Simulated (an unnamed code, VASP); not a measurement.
# One calculation of Hf4N2O, two programs

File INCAR:

```
SYSTEM = Hf4N2O
PREC = Accurate
ENCUT = 520
EDIFF = 1E-6
ISMEAR = 0
SIGMA = 0.1
LREAL = .False.
LASPH = .True.
NELM = 100
ALGO = Normal
ISIF = 2
LWAVE = .False.
LCHARG = .False.
GGA = PE
NBANDS = 37
```

File KPOINTS:

```
regular mesh
0
Gamma
  12 12 4
  0 0 0
```

File POSCAR:

```
Hf4N2O
1.0
    3.1787819358      0.0000000000      0.0000000000
   -1.5893909679      2.7529059094      0.0000000000
    0.0000000000      0.0000000000     10.7958158783
Hf N O
4 2 1
Direct
    0.6666666667      0.3333333333      0.8628952479
    0.6666666667      0.3333333333      0.3809751707
    0.3333333333      0.6666666667      0.1371047521
    0.3333333333      0.6666666667      0.6190248293
    0.0000000000      0.0000000000      0.7425833449
    0.0000000000      0.0000000000      0.2574166551
    0.0000000000      0.0000000000      0.0000000000
```

Input for the unnamed code:

```yaml
crystal:
  lattice:
    - [3.1787819358, 0.0, 0.0]
    - [-1.5893909679, 2.7529059094, 0.0]
    - [0.0, 0.0, 10.7958158783]
  atoms:
    - { symbol: Hf, position: [0.6666666667, 0.3333333333, 0.8628952479] }
    - { symbol: Hf, position: [0.6666666667, 0.3333333333, 0.3809751707] }
    - { symbol: Hf, position: [0.3333333333, 0.6666666667, 0.1371047521] }
    - { symbol: Hf, position: [0.3333333333, 0.6666666667, 0.6190248293] }
    - { symbol: "N", position: [0.0, 0.0, 0.7425833449] }
    - { symbol: "N", position: [0.0, 0.0, 0.2574166551] }
    - { symbol: O, position: [0.0, 0.0, 0.0] }
basis:
  ecutwfc: 420
kpoints:
  mp_grid: { grid: [12, 12, 4] }
  band_path:
    path:
      - [[0.0, 0.0, 0.0], [0.5, 0.0, 0.0], [0.33333333, 0.33333333, 0.0], [0.0, 0.0, 0.0], [0.0, 0.0, 0.5], [0.5, 0.0, 0.5], [0.33333333, 0.33333333, 0.5], [0.0, 0.0, 0.5]]
      - [[0.5, 0.0, 0.5], [0.5, 0.0, 0.0]]
      - [[0.33333333, 0.33333333, 0.5], [0.33333333, 0.33333333, 0.0]]
    npoints: 14
hamiltonian:
  xc: pbe
scf:
  occupations: { method: gaussian, width: 0.1 }
  n_extra_bands: 17
output:
  forces: true
  stress: true
  eigenvalues: true
  populations: true
  dos: { projected: true, de: 0.02, nscf_kmesh: { grid: [15, 15, 5] } }
  bader: true
  write_density: true
  write_potential: true
  elf: true
  volumetric_format: npy
```

Alike in both runs: task single point; functional PBE; k mesh 12 × 12 × 4; occupations gaussian, width 0.1 eV; no spin polarisation.

```csv
,VASP,unnamed code
version,VASP 6.6.1,unnamed code
potentials or method,"VASP PAW PBE potentials, release 64 (Hf_pv, N, O)","scalar-relativistic, plane waves, PAW"
plane-wave cutoff (eV),520,420
valence electrons in the cell,56,120
```

|  | VASP | unnamed code | unnamed code less VASP |
| --- | --- | --- | --- |
| gap on the k mesh at the Fermi level (eV) | none | none | - |
| pressure (GPa) | -1.8 | 0.0 | +1.76 |
| rms of the force components (eV/Å) | 0.031 | 0.003 | -0.0288 |

Atom by atom the forces differ by 0.030 eV/Å (rms over components). A gap of «none» marks a metal or a gap that the smearing closes. With one functional, cell and mesh, what is left measures potentials, basis and numerics. VASP's potentials hold 56 valence electrons a cell and the unnamed code's 120, so a difference there can come from the potentials and not from the codes.

Spin-orbit coupling is off throughout.

Time and hardware:

- unnamed code: 182 s of wall time on 1 thread of an Arm Neoverse V1, started by `dft run input.yaml --threads 1 --pin off --max-ram 2560MiB --backend cpu --events-out ev --progress --plain --runs-dir out`.

Each time is that of a single run on a shared host, so it is rough. A run may also have computed things that aren't shown. The unnamed code was a development build. These times show the scale of the cost.
